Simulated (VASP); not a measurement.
A run of VASP 6.6.1:

Contents of INCAR:

```
SYSTEM = Al3H
ALGO = Normal ; EDIFF = 1E-6
ENCUT = 520 ; GGA = PE
ISIF = 2 ; ISMEAR = 0
LASPH = .True. ; LCHARG = .False.
LREAL = .False. ; LWAVE = .False.
NBANDS = 13 ; NELM = 80
PREC = Accurate ; SIGMA = 0.1
```

File KPOINTS:

```
k-points
0
Gamma
  12 12 12
  0 0 0
```

POSCAR

```
Al3H
1.0
    3.9002688527      0.0000000000      0.0000000000
    0.0000000000      3.9002688527      0.0000000000
    0.0000000000      0.0000000000      3.9002688527
Al H
3 1
Direct
    0.0000000000      0.5000000000      0.5000000000
    0.5000000000      0.0000000000      0.5000000000
    0.5000000000      0.5000000000      0.0000000000
    0.0000000000      0.0000000000      0.0000000000
```

Potentials or basis: VASP PAW PBE potentials, release 64 (Al, H).

The run is started by

```bash
$ cat potpaw_PBE.64/Al/POTCAR potpaw_PBE.64/H/POTCAR > POTCAR
$ mpirun -np 1 vasp_std > vasp.out
```

Hardware: 1 thread of Oxide Virtual Turin-like Processor (shared host).

Q: Estimate the wall time of this run.

A: Run time: 51 s on 1 thread of Oxide Virtual Turin-like Processor, on a shared host, peak memory 0.16 GiB. Counts: scf iterations 11, k points 84.
